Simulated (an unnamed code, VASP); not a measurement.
# One calculation of SiC, two programs

```
Si C
1.0
     0.00000   -2.16441   -2.16441
     0.00000    2.16441   -2.16441
     4.32882    0.00000    0.00000
Si C
2 2
Direct
  0.50000 0.50000 0.50000
  0.00000 0.00000 0.00000
  0.00000 0.50000 0.25000
  0.50000 0.00000 0.75000
```

Alike in both runs: task single point; functional LDA; k mesh 10 × 10 × 6; occupations gaussian, width 0.05 eV; no spin polarisation.

|  | VASP | unnamed code |
| --- | --- | --- |
| version | VASP 6.6.1 | unnamed code |
| potentials or method | VASP PAW LDA potentials, release 64 (Si, C), cutoff 520 eV | scalar-relativistic, plane waves, PAW |
| valence electrons in the cell | 16 | 16 |

```tsv
	VASP	unnamed code	unnamed code less VASP
gap on the k mesh at the Fermi level (eV)	1.29	1.30	+0.013
least direct gap on the mesh (eV)	1.29	1.30	+0.013
pressure (GPa)	0.4	0.0	-0.40
```

LDA's correlation is that of Perdew and Zunger in VASP and of Perdew and Wang (1992) in the unnamed code.

Run times:

- unnamed code: 1.8 s of wall time on 1 thread of an AMD EPYC 9R45 (Zen 5), started by `dft run input.yaml --threads 1 --pin off --max-ram 2048MiB --backend cpu --events-out ev --progress --plain --runs-dir out`.

Each run was timed once on a shared host, so it is rough. A time includes anything else that the run computed. The unnamed code was a development build.
